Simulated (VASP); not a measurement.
# BP (m.b) in VASP: single point with PBEsol+D4

Aim: the single point of BP (m.b) with PBEsol+D4.

All numbers are computed with VASP 6.6.1; they aren't measurements. Logs are shortened: lines on timing, memory, paths and dates and some standing lists are left out, and cuts for length are marked.

**1. The cell of the first run**

The cell holds a slab with vacuum, 2 atoms: a = 3.163 Å, b = 3.163 Å, c = 21.340 Å, α = 90.00°, β = 90.00°, γ = 120.00°.

**2. Single point, PBEsol+D4**

Input file INCAR:

```
SYSTEM = BP
ALGO = Normal
DIPOL = 0.5 0.5 0.646
EDIFF = 1E-6
ENCUT = 420
GGA = PS
GGA_COMPAT = .False.
IDIPOL = 3
ISIF = 2
ISMEAR = 0
IVDW = 13
LASPH = .True.
LCHARG = .True.
LDIPOL = .True.
LELF = .True.
LREAL = .False.
LVACPOTAV = .True.
LVHAR = .True.
LWAVE = .False.
NBANDS = 11
NELM = 120
NELMDL = -8
PREC = Accurate
SIGMA = 0.04
```

Input file KPOINTS:

```
k-points
0
Gamma
  12 12 1
  0 0 0
```

Input file POSCAR:

```
BP
1.0
    3.1631428092      0.0000000000      0.0000000000
   -1.5815714046      2.7393620286      0.0000000000
    0.0000000000      0.0000000000     21.3400000000
B P
1 1
Direct
    0.3333333333      0.6666666667      0.6466843024
    0.0000000000      0.0000000000      0.6455132354
```

Potentials or basis: VASP PAW PBE potentials, release 64 (B, P).

Launch:

```
cat potpaw_PBE.64/B/POTCAR potpaw_PBE.64/P/POTCAR > POTCAR
mpirun -np 1 vasp_std > vasp.out
```

OUTCAR:

```text
SYSTEM = BP
   EDIFF = 1E-6
   ENCUT = 420
   GGA = PS
   ISIF = 2
   ISMEAR = 0
   IVDW = 13
   LASPH = .True.
   LREAL = .False.
   NELM = 120
   NELMDL = -8
   PREC = Accurate

 ion  position               nearest neighbor table
   1  0.333  0.667  0.647-   2 1.83   2 1.83   2 1.83
   2  0.000  0.000  0.646-   1 1.83   1 1.83   1 1.83

  LATTYP: Found a hexagonal cell.
 ALAT       =     3.1631428092
 C/A-ratio  =     6.7464548037

  Lattice vectors:

 A1 = (   3.1631428092,   0.0000000000,   0.0000000000)
 A2 = (  -1.5815714046,   2.7393620286,   0.0000000000)
 A3 = (   0.0000000000,   0.0000000000,  21.3400000000)

Analysis of symmetry for initial positions (statically):
=====================================================================
 Subroutine PRICEL returns:
 Original cell was already a primitive cell.

 Routine SETGRP: Setting up the symmetry group for a
 hexagonal supercell.

 Subroutine GETGRP returns: Found  6 space group operations
 (whereof  6 operations were pure point group operations)
 out of a pool of 24 trial point group operations.

The static configuration has the point symmetry C_3v.

Analysis of symmetry for dynamics (positions and initial velocities):
=====================================================================
 Subroutine PRICEL returns:
 Original cell was already a primitive cell.

 Routine SETGRP: Setting up the symmetry group for a
 hexagonal supercell.

 Subroutine GETGRP returns: Found  6 space group operations
 (whereof  6 operations were pure point group operations)
 out of a pool of 24 trial point group operations.

The dynamic configuration has the point symmetry C_3v.

 Subroutine INISYM returns: Found  6 space group operations
 (whereof  6 operations are pure point group operations),
 and found     1 'primitive' translations

----------------------------------------------------------------------------------------

                                     Primitive cell

  volume of cell :     184.9110

  direct lattice vectors                    reciprocal lattice vectors
     3.163142809  0.000000000  0.000000000     0.316141275  0.182524250  0.000000000
    -1.581571405  2.739362029  0.000000000     0.000000000  0.365048500  0.000000000
     0.000000000  0.000000000 21.340000000     0.000000000  0.000000000  0.046860356

  length of vectors
     3.163142809  3.163142809 21.340000000     0.365048500  0.365048500  0.046860356

  position of ions in fractional coordinates (direct lattice)
     0.333333333  0.666666667  0.646684302
     0.000000000  0.000000000  0.645513235

  ion indices of the primitive-cell ions
   primitive index   ion index
                 1           1
                 2           2

----------------------------------------------------------------------------------------

 KPOINTS: k-points

Automatic generation of k-mesh.
 Grid dimensions read from file:
 generate k-points for:   12   12    1

 Generating k-lattice:

  Cartesian coordinates                     Fractional coordinates (reciprocal lattice)
     0.026345106  0.015210354  0.000000000     0.083333333 -0.000000000  0.000000000
     0.000000000  0.030420708  0.000000000     0.000000000  0.083333333  0.000000000
     0.000000000  0.000000000  0.046860356     0.000000000  0.000000000  1.000000000

  Length of vectors
     0.030420708  0.030420708  0.046860356

  Shift w.r.t. Gamma in fractional coordinates (k-lattice)
     0.000000000  0.000000000  0.000000000

 Subroutine IBZKPT returns following result:
 ===========================================

 Found     19 irreducible k-points:

 Following reciprocal coordinates:
            Coordinates               Weight
  0.000000  0.000000  0.000000      1.000000
  0.083333  0.000000  0.000000      6.000000
  0.166667  0.000000  0.000000      6.000000
  0.250000  0.000000  0.000000      6.000000
  0.333333 -0.000000  0.000000      6.000000
  0.416667  0.000000  0.000000      6.000000
[... 11 lines left out ...]
  0.333333  0.250000  0.000000     12.000000
  0.333333  0.333333  0.000000      2.000000
   k-points           NKPTS =     19   k-points in BZ     NKDIM =     19   number of bands    NBANDS=     11
   number of dos      NEDOS =    301   number of ions     NIONS =      2
   total plane-waves  NPLWV =  82944
   dimension x,y,z NGX =    24 NGY =   24 NGZ =  144
   dimension x,y,z NGXF=    48 NGYF=   48 NGZF=  288
   ions per type =               1   1
   NGX,Y,Z   is equivalent  to a cutoff of  12.61, 12.61, 11.22 a.u.
   NGXF,Y,Z  is equivalent  to a cutoff of  25.23, 25.23, 22.44 a.u.
 SYSTEM =  BP
   PREC   = accura    normal or accurate (medium, high low for compatibility)
   ISTART =      0    job   : 0-new  1-cont  2-samecut
   ICHARG =      2    charge: 1-file 2-atom 10-const
   ISPIN  =      1    spin polarized calculation?
   LNONCOLLINEAR =      F non collinear calculations
   LSORBIT =      F    spin-orbit coupling
   LASPH  =      T    aspherical Exc in radial PAW
   ENCUT  =  420.0 eV  30.87 Ry    5.56 a.u.   5.29  5.29 35.66*2*pi/ulx,y,z
   NELM   =    120;   NELMIN=  2; NELMDL= -8     # of ELM steps
   EDIFF  = 0.1E-05   stopping-criterion for ELM
   LREAL  =      F    real-space projection
   EDIFFG = 0.1E-04   stopping-criterion for IOM
   NSW    =      0    number of steps for IOM
   IBRION =     -1    ionic relax: 0-MD 1-quasi-New 2-CG
   NFREE  =      0    steps in history (QN), initial steepest desc. (CG)
   ISIF   =      2    stress and relaxation
   ISYM   =      2    0-nonsym 1-usesym 2-fastsym
   POTIM  = 0.5000    time-step for ionic-motion
   TEBEG  =    0.0;   TEEND  =   0.0 temperature during run
   PSTRESS=    0.0 pullay stress
   NELECT =       8.0000    total number of electrons
   NUPDOWN=      -1.0000    fix difference up-down
   EMIN   =  10.00;   EMAX   =-10.00  energy-range for DOS
   EFERMI =   0.00;   METHOD = LEGACY
   ISMEAR =     0;   SIGMA  =   0.04  broadening in eV -4-tet -1-fermi 0-gaus
   EFERMI_NEDOS =   21; number of points for ismear=-14 and -15
   IALGO  =     38    algorithm
   IMIX   =      4    mixing-type and parameters
     AMIX     =   0.40;   BMIX     =  1.00
     AMIX_MAG =   1.60;   BMIX_MAG =  1.00
  volume/ion in A,a.u.               =      92.46       623.92
  Fermi-wavevector in a.u.,A,eV,Ry     =   0.574712  1.086049  4.493928  0.330294
  Thomas-Fermi vector in A             =   1.616513
   LORBIT       =      0    0 simple, 1 ext, 2 COOP (PROOUT), +10 PAW based schemes
   GGA     = PS    functional components
   LHFCALC =     F    Hartree Fock is set to
   AEXX    =    0.0000 exact exchange contribution
   IVDW    =    13    specifies the selected vdW correction
   LEPSILON=     F    determine dielectric tensor
   LRPA    =     F    only Hartree local field effects (RPA)
 non-spin polarized calculation
 Gauss-broadening in eV      SIGMA  =   0.04
  energy-cutoff  :      420.00
  volume of cell :      184.91
 maximum number of plane-waves:      3637
 NGX is ok and might be reduce to    24
   NGX = 11   NGY = 11   NGZ = 71

 dipolmoment           0.000000      0.000000     -0.000000 electrons x Angstroem

 number of electron       8.0000001 magnetization

 dipolmoment           0.000000      0.000000      0.000767 electrons x Angstroem

 Free energy of the ion-electron system (eV)
  ---------------------------------------------------
  ext. energy  EPLUGINS =         0.00000000
  ---------------------------------------------------
  free energy    TOTEN  =       -12.69527068 eV

  energy without entropy =      -12.69527068  energy(sigma->0) =      -12.69527068

 E-fermi :  -3.3474     XC(G=0):  -2.0392

 val. band max:       -3.5682988359   @ k =   0.3333   0.3333   0.0000
 cond. band min:      -2.7358305827   @ k =   0.3333   0.3333   0.0000
 fundamental gap:      0.8324682532
 Fermi energy:        -3.3474486450

 k-point     1 :       0.0000    0.0000    0.0000
  band No.  band energies     occupation
      1     -17.4855      2.00000
      2      -7.9414      2.00000
      3      -5.1608      2.00000
      4      -5.1608      2.00000
      5       0.1861      0.00000
      6       1.2021      0.00000
      7       1.2021      0.00000
      8       1.3767      0.00000
      9       1.5786      0.00000
     10       2.4720      0.00000
     11       2.4925      0.00000

 k-point     2 :       0.0833    0.0000    0.0000
  band No.  band energies     occupation
      1     -17.3760      2.00000
      2      -7.8223      2.00000
      3      -5.7023      2.00000
      4      -5.3777      2.00000
      5       0.3072      0.00000
      6       1.0273      0.00000
      7       1.5132      0.00000
      8       1.6530      0.00000
      9       1.7211      0.00000
     10       2.6153      0.00000
     11       2.7608      0.00000

 k-point     3 :       0.1667    0.0000    0.0000
  band No.  band energies     occupation
      1     -17.0501      2.00000
      2      -7.4674      2.00000
      3      -6.9893      2.00000
      4      -5.8754      2.00000
      5       0.4740      0.00000
      6       0.8373      0.00000
      7       1.9199      0.00000
      8       2.1387      0.00000
      9       2.8481      0.00000
     10       3.0154      0.00000
     11       3.2277      0.00000
[... 197 lines left out ...]
 k-point    18 :       0.3333    0.2500    0.0000
  band No.  band energies     occupation
      1     -14.1468      2.00000
      2     -11.4840      2.00000
      3      -9.5920      2.00000
      4      -4.1097      2.00000
      5      -2.2433      0.00000
      6       3.0587      0.00000
      7       3.1217      0.00000
      8       4.5960      0.00000
      9       5.7644      0.00000
     10       6.5636      0.00000
     11       6.7191      0.00000

 k-point    19 :       0.3333    0.3333    0.0000
  band No.  band energies     occupation
      1     -13.8696      2.00000
      2     -11.5346      2.00000
      3     -10.0707      2.00000
      4      -3.5683      2.00000
      5      -2.7358      0.00000
      6       2.7024      0.00000
      7       3.9378      0.00000
      8       4.9977      0.00000
      9       6.3512      0.00000
     10       7.3775      0.00000
     11       7.4833      0.00000

------------------------ aborting loop because EDIFF is reached ----------------------------------------

  DFT-D4 for vdW energy calculation

  Edisp (eV):   -0.14269

  FORCE on cell =-STRESS in cart. coord.  units (eV):
  Direction    XX          YY          ZZ          XY          YZ          ZX
  --------------------------------------------------------------------------------------
  -------------------------------------------------------------------------------------
  Total       1.11850     1.11850    -0.00623     0.00000     0.00000     0.00000
  in kB       9.69137     9.69137    -0.05402     0.00000     0.00000     0.00000
  external pressure =        6.44 kB  Pullay stress =        0.00 kB

 VOLUME and BASIS-vectors are now :
 -----------------------------------------------------------------------------
  energy-cutoff  :      420.00
  volume of cell :      184.91
      direct lattice vectors                 reciprocal lattice vectors
     3.163142809  0.000000000  0.000000000     0.316141275  0.182524250  0.000000000
    -1.581571405  2.739362029  0.000000000     0.000000000  0.365048500  0.000000000
     0.000000000  0.000000000 21.340000000     0.000000000  0.000000000  0.046860356

 POSITION                                       TOTAL-FORCE (eV/Angst)
 -----------------------------------------------------------------------------------
     -0.00000      1.82624     13.80024        -0.000000      0.000000     -0.061097
      0.00000      0.00000     13.77525         0.000000     -0.000000      0.061097
 -----------------------------------------------------------------------------------
    total drift:                                0.000000     -0.000000      0.000058

  FREE ENERGIE OF THE ION-ELECTRON SYSTEM (eV)
  ---------------------------------------------------
  free  energy   TOTEN  =       -12.8379580210 eV

  energy  without entropy=      -12.8379580210  energy(sigma->0) =      -12.83795802

 vacuum level on the upper side and lower side of the slab         1.547         1.531
```

Wall time 22 s (1 thread of Intel Xeon 6975P-C (Granite Rapids), shared host); peak memory 0.26 GiB.

What came out:

```
Free energy                : -12.8380 eV
Largest force              : 0.061 eV/Å
Band gap on the k mesh     : 0.83 eV, direct
Dispersion energy per atom : -0.071 eV
```

Forces on the atoms (eV/Å):
```
B    0.000  0.000 -0.061
P    0.000  0.000  0.061
```

Caveat: the PAW data sets were made with another functional, which shifts forces and pressure a little.
